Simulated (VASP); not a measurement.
# TaN (P3m1) in VASP: single point with r2SCAN

Aim: the single point of TaN with r2SCAN.

All numbers are computed with VASP 6.6.1; they aren't measurements. Logs are shortened: lines on timing, memory, paths and dates and some standing lists are left out, and cuts for length are marked.

## (1) The cell of the first run

It takes space group P3m1 (No. 156, trigonal). Conventional cell: a = 2.938 Å, b = 2.938 Å, c = 2.883 Å, α = 90.00°, β = 90.00°, γ = 120.00°. Ta (site symmetry 3m) has 6 N at 2.10 to 2.36 Å and 8 Ta at 2.88 to 2.94 Å within 3.0 Å. Within 3.0 Å of N (site symmetry 3m) lie 6 Ta at 2.10 to 2.36 Å and 8 N at 2.88 to 2.94 Å.

## (2) Single point, r2SCAN (atom 2 (N) moved by (+0.000, -0.200) A along y and z)

POSCAR reads:

```
TaN
1.0
    2.9379988584      0.0000000000      0.0000000000
   -1.4689994292      2.5443816477      0.0000000000
    0.0000000000      0.0000000000      2.8830000000
Ta N
1 1
Direct
    0.3333333333      0.6666666667      0.5000000000
    0.0000000000      0.0000000000     -0.0693721818
```

INCAR.step1 reads:

```
ALGO = Normal
EDIFF = 1E-4
ENCUT = 520
GGA = PE
ISMEAR = 0
LASPH = T
LCHARG = F
LREAL = F
LWAVE = T
NBANDS = 15
NELM = 80
PREC = Accurate
SIGMA = 0.15
```

INCAR.step2 reads:

```
ALGO = Normal
EDIFF = 1E-6
ENCUT = 520
ISIF = 2
ISMEAR = 0
ISTART = 1
LASPH = T
LCHARG = F
LMIXTAU = T
LREAL = F
LWAVE = F
METAGGA = R2SCAN
NBANDS = 15
NELM = 80
PREC = Accurate
SIGMA = 0.15
```

KPOINTS reads:

```
k-points
0
Gamma
  18 18 16
```

Potentials or basis: VASP PAW PBE potentials, release 64 (Ta_pv, N).

On the command line:

```console
> cat potpaw_PBE.64/Ta_pv/POTCAR potpaw_PBE.64/N/POTCAR > POTCAR
> cp INCAR.step1 INCAR
> mpirun -np 1 vasp_std > vasp.out
> cp INCAR.step2 INCAR
> mpirun -np 1 vasp_std > vasp.out
```

OUTCAR:

```text
EDIFF = 1E-6
   ENCUT = 520
   ISIF = 2
   ISMEAR = 0
   ISTART = 1
   LASPH = T
   LREAL = F
   METAGGA = R2SCAN
   NELM = 80
   PREC = Accurate

 ion  position               nearest neighbor table
   1  0.333  0.667  0.500-   2 2.10   2 2.10   2 2.10   2 2.36   2 2.36   2 2.36
   2  0.000  0.000  0.931-   1 2.10   1 2.10   1 2.10   1 2.36   1 2.36   1 2.36

  LATTYP: Found a hexagonal cell.
 ALAT       =     2.9379988584
 C/A-ratio  =     0.9812801635

  Lattice vectors:

 A1 = (   2.9379988584,   0.0000000000,   0.0000000000)
 A2 = (  -1.4689994292,   2.5443816477,   0.0000000000)
 A3 = (   0.0000000000,   0.0000000000,   2.8830000000)

Analysis of symmetry for initial positions (statically):
=====================================================================
 Subroutine PRICEL returns:
 Original cell was already a primitive cell.

 Routine SETGRP: Setting up the symmetry group for a
 hexagonal supercell.

 Subroutine GETGRP returns: Found  6 space group operations
 (whereof  6 operations were pure point group operations)
 out of a pool of 24 trial point group operations.

The static configuration has the point symmetry C_3v.

Analysis of symmetry for dynamics (positions and initial velocities):
=====================================================================
 Subroutine PRICEL returns:
 Original cell was already a primitive cell.

 Routine SETGRP: Setting up the symmetry group for a
 hexagonal supercell.

 Subroutine GETGRP returns: Found  6 space group operations
 (whereof  6 operations were pure point group operations)
 out of a pool of 24 trial point group operations.

The dynamic configuration has the point symmetry C_3v.

 Subroutine INISYM returns: Found  6 space group operations
 (whereof  6 operations are pure point group operations),
 and found     1 'primitive' translations

----------------------------------------------------------------------------------------

                                     Primitive cell

  volume of cell :      21.5516

  direct lattice vectors                    reciprocal lattice vectors
     2.937998858  0.000000000  0.000000000     0.340367729  0.196511400  0.000000000
    -1.468999429  2.544381648  0.000000000     0.000000000  0.393022800  0.000000000
     0.000000000  0.000000000  2.883000000     0.000000000  0.000000000  0.346860909

  length of vectors
     2.937998858  2.937998858  2.883000000     0.393022800  0.393022800  0.346860909

  position of ions in fractional coordinates (direct lattice)
     0.333333333  0.666666667  0.500000000
     0.000000000  0.000000000  0.930627818

  ion indices of the primitive-cell ions
   primitive index   ion index
                 1           1
                 2           2

----------------------------------------------------------------------------------------

 KPOINTS: k-points

Automatic generation of k-mesh.
 Grid dimensions read from file:
 generate k-points for:   18   18   16

 Generating k-lattice:

  Cartesian coordinates                     Fractional coordinates (reciprocal lattice)
     0.018909318  0.010917300  0.000000000     0.055555556 -0.000000000  0.000000000
     0.000000000  0.021834600  0.000000000     0.000000000  0.055555556  0.000000000
     0.000000000  0.000000000  0.021678807     0.000000000  0.000000000  0.062500000

  Length of vectors
     0.021834600  0.021834600  0.021678807

  Shift w.r.t. Gamma in fractional coordinates (k-lattice)
     0.000000000  0.000000000  0.000000000

 Subroutine IBZKPT returns following result:
 ===========================================

 Found    522 irreducible k-points:

 Following reciprocal coordinates:
            Coordinates               Weight
  0.000000  0.000000  0.000000      1.000000
  0.055556  0.000000  0.000000      6.000000
  0.111111  0.000000  0.000000      6.000000
  0.166667  0.000000  0.000000      6.000000
  0.222222 -0.000000  0.000000      6.000000
  0.277778 -0.000000  0.000000      6.000000
[... 16 lines left out ...]
  0.333333  0.111111  0.000000     12.000000
  0.388889  0.111111  0.000000     12.000000
 [... further k-points ...]
   k-points           NKPTS =    522   k-points in BZ     NKDIM =    522   number of bands    NBANDS=     15
   number of dos      NEDOS =    301   number of ions     NIONS =      2
   total plane-waves  NPLWV =  13824
   dimension x,y,z NGX =    24 NGY =   24 NGZ =   24
   dimension x,y,z NGXF=    48 NGYF=   48 NGZF=   48
   ions per type =               1   1
   NGX,Y,Z   is equivalent  to a cutoff of  13.58, 13.58, 13.84 a.u.
   NGXF,Y,Z  is equivalent  to a cutoff of  27.16, 27.16, 27.68 a.u.
 SYSTEM =  unknown system
   PREC   = accura    normal or accurate (medium, high low for compatibility)
   ISTART =      1    job   : 0-new  1-cont  2-samecut
   ICHARG =      0    charge: 1-file 2-atom 10-const
   ISPIN  =      1    spin polarized calculation?
   LNONCOLLINEAR =      F non collinear calculations
   LSORBIT =      F    spin-orbit coupling
   LASPH  =      T    aspherical Exc in radial PAW
   ENCUT  =  520.0 eV  38.22 Ry    6.18 a.u.   5.46  5.46  5.36*2*pi/ulx,y,z
   NELM   =     80;   NELMIN=  2; NELMDL=  0     # of ELM steps
   EDIFF  = 0.1E-05   stopping-criterion for ELM
   LREAL  =      F    real-space projection
   EDIFFG = 0.1E-04   stopping-criterion for IOM
   NSW    =      0    number of steps for IOM
   IBRION =     -1    ionic relax: 0-MD 1-quasi-New 2-CG
   NFREE  =      0    steps in history (QN), initial steepest desc. (CG)
   ISIF   =      2    stress and relaxation
   ISYM   =      2    0-nonsym 1-usesym 2-fastsym
   POTIM  = 0.5000    time-step for ionic-motion
   TEBEG  =    0.0;   TEEND  =   0.0 temperature during run
   PSTRESS=    0.0 pullay stress
   NELECT =      16.0000    total number of electrons
   NUPDOWN=      -1.0000    fix difference up-down
   EMIN   =  10.00;   EMAX   =-10.00  energy-range for DOS
   EFERMI =   0.00;   METHOD = LEGACY
   ISMEAR =     0;   SIGMA  =   0.15  broadening in eV -4-tet -1-fermi 0-gaus
   EFERMI_NEDOS =   21; number of points for ismear=-14 and -15
   IALGO  =     38    algorithm
   IMIX   =      4    mixing-type and parameters
     AMIX     =   0.40;   BMIX     =  1.00
     AMIX_MAG =   1.60;   BMIX_MAG =  1.00
  volume/ion in A,a.u.               =      10.78        72.72
  Fermi-wavevector in a.u.,A,eV,Ry     =   1.482366  2.801265 29.897546  2.197408
  Thomas-Fermi vector in A             =   2.596161
   LORBIT       =      0    0 simple, 1 ext, 2 COOP (PROOUT), +10 PAW based schemes
   METAGGA = R2SCAN    functional components
   LHFCALC =     F    Hartree Fock is set to
   AEXX    =    0.0000 exact exchange contribution
   IVDW    =     0    specifies the selected vdW correction
   LEPSILON=     F    determine dielectric tensor
   LRPA    =     F    only Hartree local field effects (RPA)
 non-spin polarized calculation
 Gauss-broadening in eV      SIGMA  =   0.15
  energy-cutoff  :      520.00
  volume of cell :       21.55
 maximum number of plane-waves:       605
 NGX is ok and might be reduce to    24

 number of electron      16.0000002 magnetization

 Free energy of the ion-electron system (eV)
  ---------------------------------------------------
  ext. energy  EPLUGINS =         0.00000000
  ---------------------------------------------------
  free energy    TOTEN  =       -60.09466209 eV

  energy without entropy =      -60.09395538  energy(sigma->0) =      -60.09430873

 E-fermi :   8.4097     XC(G=0): -14.3194

 val. band max:        8.3969763829   @ k =   0.0000   0.0000   0.4375
 cond. band min:       8.4385641952   @ k =   0.0556   0.0000   0.5000
 fundamental gap:      0.0415878122
 Fermi energy:         8.4096566664

 k-point     1 :       0.0000    0.0000    0.0000
  band No.  band energies     occupation
      1     -27.8653      2.00000
      2     -27.6046      2.00000
      3     -27.6046      2.00000
      4     -10.5841      2.00000
      5       2.7863      2.00000
      6       3.1061      2.00000
      7       3.1061      2.00000
      8       6.2992      2.00000
      9      10.6950      0.00000
     10      11.6264      0.00000
     11      11.6264      0.00000
     12      13.1944      0.00000
     13      13.1944      0.00000
     14      18.9918      0.00000
     15      21.3818      0.00000

 k-point     2 :       0.0556    0.0000    0.0000
  band No.  band energies     occupation
      1     -27.8613      2.00000
      2     -27.6403      2.00000
      3     -27.6122      2.00000
      4     -10.5192      2.00000
      5       2.6672      2.00000
      6       3.1017      2.00000
      7       3.1567      2.00000
      8       6.2448      2.00000
      9      10.9018      0.00000
     10      11.5061      0.00000
     11      11.6130      0.00000
     12      13.1865      0.00000
     13      13.2637      0.00000
     14      18.9918      0.00000
     15      21.4730      0.00000

 k-point     3 :       0.1111    0.0000    0.0000
  band No.  band energies     occupation
      1     -27.8516      2.00000
      2     -27.7399      2.00000
      3     -27.6340      2.00000
      4     -10.3322      2.00000
      5       2.2404      2.00000
      6       3.2248      2.00000
      7       3.3007      2.00000
      8       6.0750      2.00000
      9      11.1376      0.00000
     10      11.4970      0.00000
     11      11.5847      0.00000
     12      13.1637      0.00000
     13      13.4721      0.00000
     14      18.9919      0.00000
     15      21.6877      0.00000
[... 343 lines left out ...]
 k-point    23 :       0.3333    0.1111    0.0000
  band No.  band energies     occupation
      1     -28.5625      2.00000
      2     -27.8989      2.00000
      3     -27.7231      2.00000
      4      -8.5615      2.00000
      5      -0.0394      2.00000
      6       3.0283      2.00000
      7       3.8504      2.00000
      8       5.6998      2.00000
      9      10.1573      0.00000
     10      11.2984      0.00000
     11      13.0709      0.00000
     12      14.4383      0.00000
     13      16.9833      0.00000
     14      18.9916      0.00000
     15      22.2458      0.00000

 k-point    24 :       0.3889    0.1111    0.0000
  band No.  band energies     occupation
      1     -28.6389      2.00000
      2     -27.9262      2.00000
      3     -27.7107      2.00000
      4      -8.3735      2.00000
      5      -0.1611      2.00000
      6       2.8484      2.00000
      7       3.7766      2.00000
      8       5.7283      2.00000
      9      10.5524      0.00000
     10      11.4525      0.00000
     11      12.6591      0.00000
     12      14.5875      0.00000
     13      17.8946      0.00000
     14      18.9913      0.00000
     15      21.3694      0.00000

 [... further k-points ...]

------------------------ aborting loop because EDIFF is reached ----------------------------------------

  FORCE on cell =-STRESS in cart. coord.  units (eV):
  Direction    XX          YY          ZZ          XY          YZ          ZX
  --------------------------------------------------------------------------------------
  -------------------------------------------------------------------------------------
  Total        1.2203754      1.2203754      1.5947485      0.0000000      0.0000000      0.0000000
  in kB       90.7246901     90.7246901    118.5561997      0.0000000      0.0000000      0.0000000
  external PRESSURE =     100.0018599 kB  Pullay stress =       0.0000000 kB

 VOLUME and BASIS-vectors are now :
 -----------------------------------------------------------------------------
  energy-cutoff  :      520.00
  volume of cell :       21.55
      direct lattice vectors                 reciprocal lattice vectors
     2.937998858  0.000000000  0.000000000     0.340367729  0.196511400  0.000000000
    -1.468999429  2.544381648  0.000000000     0.000000000  0.393022800  0.000000000
     0.000000000  0.000000000  2.883000000     0.000000000  0.000000000  0.346860909

 POSITION                                       TOTAL-FORCE (eV/Angst)
 -----------------------------------------------------------------------------------
     -0.00000      1.69625      1.44150         0.000000      0.000000     -3.137266
      0.00000      0.00000      2.68300        -0.000000      0.000000      3.137266
 -----------------------------------------------------------------------------------
    total drift:                                0.000000      0.000000     -0.000382

  FREE ENERGIE OF THE ION-ELECTRON SYSTEM (eV)
  ---------------------------------------------------
  free  energy   TOTEN  =       -60.0946620890 eV

  energy  without entropy=      -60.0939553788  energy(sigma->0) =      -60.09430873
```

It took 10 min on 1 thread of Intel Xeon 8259CL, shared host; peak memory 0.29 GiB.

Results:

```yaml
Free_energy: -60.0947 eV
Pressure: 10.0 GPa
Largest_force: 3.137 eV/Å
Band_gap_on_the_k_mesh: zero (bands 8 and 9 overlap by 0.46 eV)
```

Forces on the atoms (eV/Å):
```
Ta   0.000  0.000 -3.137
N    0.000  0.000  3.137
```

Stress tensor (GPa, compression positive):
```
 9.07  0.00  0.00
 0.00  9.07  0.00
 0.00  0.00 11.86
```

Levels at points of the mesh, in eV from the Fermi level:
```csv
k point,band 5,band 6,band 7,band 8,band 9,band 10,band 11,band 12
"(0.00, 0.00, 0.00)",-5.62,-5.30,-5.30,-2.11,2.29,3.22,3.22,4.78
"(0.50, 0.00, 0.00)",-8.76,-5.65,-3.88,-3.52,3.37,3.68,4.34,5.29
"(0.00, 0.00, 0.50)",-9.87,-4.58,-4.58,-0.05,-0.05,2.49,3.70,3.70
"(0.50, 0.00, 0.50)",-8.04,-6.46,-6.21,-0.63,4.16,5.18,5.97,7.35
```

Caveat: the cell differs from its parent crystal (atom 2 (N) moved by (+0.000, -0.200) A along y and z); the cell stands under pressure; the PAW data sets were made with another functional, which shifts forces and pressure a little; spin-orbit coupling is left out, which moves the levels of the heavy elements.

The gap in the log of VASP goes by the Fermi energy; the results here count the filled bands.